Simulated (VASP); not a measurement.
Input of a VASP 6.6.1 run:

INCAR

```
SYSTEM = Zn
PREC = Accurate ; ENCUT = 600
EDIFF = 1E-6 ; ISMEAR = -1
SIGMA = 0.1 ; LREAL = .False.
LASPH = .True. ; NELM = 100
ALGO = Normal ; ISIF = 4
LWAVE = .False. ; LCHARG = .False.
GGA = PE ; IBRION = 2
NSW = 50 ; EDIFFG = -0.005
```

Contents of KPOINTS:

```
regular mesh
0
Gamma
  9 9 12
  0 0 0
```

Contents of POSCAR:

```
Zn
1.0
    4.2808580455      0.0000000000      0.0000000000
   -2.1404290228      3.7073318174      0.0000000000
    0.0000000000      0.0000000000      2.7174851482
Zn
3
Direct
    0.0000000000      0.0000000000      0.0000000000
    0.3333333333      0.6666666667      0.5000000000
    0.6666666667      0.3333333333      0.5000000000
```

Potentials or basis: VASP PAW PBE potentials, release 64 (Zn).

Run with:

```console
$ cat potpaw_PBE.64/Zn/POTCAR > POTCAR
$ mpirun -np 1 vasp_std > vasp.out
```

(1) What does it give for the band gap on the k mesh?

## Answers

(1) zero (bands 18 and 19 overlap by 5.33 eV).

The PBE cell relaxation behind this (3 atoms in its input) took 2.2 min of wall time on one MPI rank of AMD EPYC 9R45 (Zen 5). The host was shared, so the time is rough.
